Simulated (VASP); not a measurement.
**CsCl: single point with PBE**

Crystal: CsCl.

```
CELL_PARAMETERS angstrom
0.00000 3.50655 3.50655
3.50655 0.00000 3.50655
3.50655 3.50655 0.00000
ATOMIC_POSITIONS crystal
Cs 0.00000 0.00000 0.00000
Cl 0.50000 0.50000 0.50000
```

- Program: VASP 6.6.1
- Task: single point
- Functional: PBE
- Potentials or basis: VASP PAW PBE potentials, release 64 (Cs_sv, Cl)
- Cutoff: 500 eV
- k mesh: 3 × 3 × 3
- Occupations: gaussian, width 0.1 eV
- Spin: collinear spin, zero start
- Starting moments: [0.0, 0.0] μB
- Dipole correction: no
- Further INCAR settings: ALGO = Normal; EDIFF = 1e-06; NBANDS = 19

```
Pressure                                              : 0.4 GPa
Band gap on the k mesh                                : 4.92 eV, indirect (the least direct gap lies 0.5 meV higher)
Net moment                                            : 0.00 μB per cell
Valence electrons inside the program's atomic spheres : Cs 6.58; Cl 5.14
```

Levels at points of the mesh, in eV from the valence-band top:
Spin up:
| k point | band 5 | band 6 | band 7 | band 8 | band 9 | band 10 | band 11 | band 12 |
| --- | --- | --- | --- | --- | --- | --- | --- | --- |
| (0.00, 0.00, 0.00) | -5.66 | 0.00 | 0.00 | 0.00 | 4.92 | 7.04 | 7.04 | 7.04 |
Spin down:
| k point | band 4 | band 5 | band 6 | band 7 | band 8 | band 9 | band 10 | band 11 | band 12 | band 13 |
| --- | --- | --- | --- | --- | --- | --- | --- | --- | --- | --- |
| (0.00, 0.00, 0.00) | -5.66 | -5.66 | 0.00 | 0.00 | 0.00 | 4.92 | 7.04 | 7.04 | 7.04 | 7.95 |

Run time: 9.9 s on 1 thread of Intel(R) Xeon(R) 6975P-C (Granite Rapids), on a shared host, peak memory 0.22 GiB.

Caveat: the k points lie up to 0.52 Å⁻¹ apart; spin-orbit coupling is left out, which moves the levels of the heavy elements.
